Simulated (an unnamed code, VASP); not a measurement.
## One calculation of HfTiTe2S2, two programs

File INCAR:

```
SYSTEM = HfTiTe2S2
PREC = Accurate
ENCUT = 400
EDIFF = 1E-6
ISMEAR = 0
SIGMA = 0.05
LREAL = .FALSE.
LASPH = .TRUE.
NELM = 120
ALGO = Normal
ISIF = 2
LWAVE = .FALSE.
LCHARG = .FALSE.
LDIPOL = .TRUE.
IDIPOL = 3
DIPOL = 0.5 0.5 0.406
GGA = PE
IVDW = 12
NBANDS = 32
GGA_COMPAT = .FALSE.
NELMDL = -8
```

KPOINTS

```
regular mesh
0
G
  9 9 1
  0 0 0
```

The input POSCAR:

```
HfTiTe2S2
1.0
    3.6527202394      0.0000000000      0.0000000000
   -1.8263601197      3.1633485202      0.0000000000
    0.0000000000      0.0000000000     23.9947258094
Ti Te Hf S
1 2 1 2
Direct
    0.0000000000      0.0000000000      0.2622203782
    0.3333333333      0.6666666667      0.3368995427
    0.3333333333      0.6666666667      0.1875412137
    0.0000000000      0.5000000000      0.5492569111
    0.3333333333      1.1666666667      0.6099142756
    0.6666666667      0.8333333333      0.4885995467
```

Input for the unnamed code:

```yaml
crystal:
  lattice:
    - [3.6527202394, 0.0, 0.0]
    - [-1.8263601197, 3.1633485202, 0.0]
    - [0.0, 0.0, 23.9947258094]
  atoms:
    - { symbol: Ti, position: [0.0, 0.0, 0.2622203782] }
    - { symbol: Te, position: [0.3333333333, 0.6666666667, 0.3368995427] }
    - { symbol: Te, position: [0.3333333333, 0.6666666667, 0.1875412137] }
    - { symbol: Hf, position: [0.0, 0.5, 0.5492569111] }
    - { symbol: S, position: [0.3333333333, 1.1666666667, 0.6099142756] }
    - { symbol: S, position: [0.6666666667, 0.8333333333, 0.4885995467] }
basis:
  ecutwfc: 420
kpoints:
  mp_grid: { grid: [9, 9, 1] }
hamiltonian:
  xc: pbe
  dispersion: d3bj
scf:
  occupations: { method: gaussian, width: 0.05 }
output:
  forces: true
  eigenvalues: true
efield:
  axis: 3
  dipole_correction: true
  ramp_width: 0.04
```

Alike in both runs: task single point; functional PBE; dispersion D3(BJ); k mesh 9 × 9 × 1; occupations gaussian, width 0.05 eV; no spin polarisation.

|  | VASP | unnamed code |
| --- | --- | --- |
| version | VASP 6.6.1 | unnamed code |
| potentials or method | VASP PAW PBE potentials, release 64 (Ti_sv, Te, Hf_pv, S), cutoff 400 eV | scalar-relativistic, plane waves, PAW |
| valence electrons in the cell | 46 | 82 |

|  | VASP | unnamed code | unnamed code less VASP |
| --- | --- | --- | --- |
| gap on the k mesh at the Fermi level (eV) | none | none | - |
| rms of the force components (eV/Å) | 0.096 | 0.077 | -0.0194 |

Atom by atom the forces differ by 0.022 eV/Å (rms over components). A gap of «none» marks a metal or a gap that the smearing closes. VASP's potentials hold 46 valence electrons a cell and the unnamed code's 82, so a difference there can come from the potentials and not from the codes.

Neither program's run includes spin-orbit coupling.

How long it took:

|  | unnamed code | VASP |
| --- | --- | --- |
| wall time | 28 s | not given |
| run on | 1 thread | 1 core |
| processor | Arm Neoverse V2 | Intel Xeon 8259CL |
| launch command | `dft run input.yaml --threads 1 --pin off --max-ram 3072MiB --backend cpu --events-out ev --progress --plain --runs-dir out` | `mpirun -np 1 vasp_std > vasp.out` |

Each run was timed once on a host shared with other jobs, which can slow it. A run may also have computed things that aren't shown. The unnamed code was a development build.
